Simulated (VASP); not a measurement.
Runs of VASP 6.6.1 on AgCl. The structure is that of space group Fm-3m (No. 225), or close to it. The cells are those of the table. 

```csv
cell,gap on the mesh (eV),pressure (GPa)
"a = 3.982 Å, angles 58.0°, 2 atoms",(b),-5.8
"a = 3.942 Å, angles 59.3°, 2 atoms",(a),-5.8
"a = 3.864 Å, angles 62.0°, 2 atoms",0.61,-5.8
"a = 3.883, b = 3.883, c = 3.843 Å, angles 60.3, 60.3, 59.3°, 2 atoms",0.58,-4.0
"a = 3.981, b = 3.981, c = 4.039 Å, angles 59.5, 59.5, 61.0°, 2 atoms",0.58,-7.6
"a = 3.883 Å, angles 61.3°, 2 atoms",0.62,-5.8
```

Alike in all rows: task electric field gradients; level LDA; potentials or basis VASP PAW LDA potentials, release 64 (Ag, Cl); no spin polarisation; k mesh 8 × 8 × 8; cutoff (eV) 400; smearing fermi-dirac 0.02 eV.

Problem. Fill in the values left out.

Solution. (a) 0.63; (b) 0.60.

Caveats: the cell stands under tension; semilocal functionals underestimate gaps, and a narrow one can read as zero.

A k mesh can miss the band edges, and the runs leave out spin-orbit coupling on Ag.

Time and hardware: 6 timed runs behind this (inputs of 2 atoms) needed 24 to 28 s of wall time each (median 26 s), on one MPI rank of Intel Xeon Platinum 8259CL (Skylake/Cascade Lake). Launch command: `mpirun -np 1 vasp_std > vasp.out`. The hosts were shared, so the times are rough.
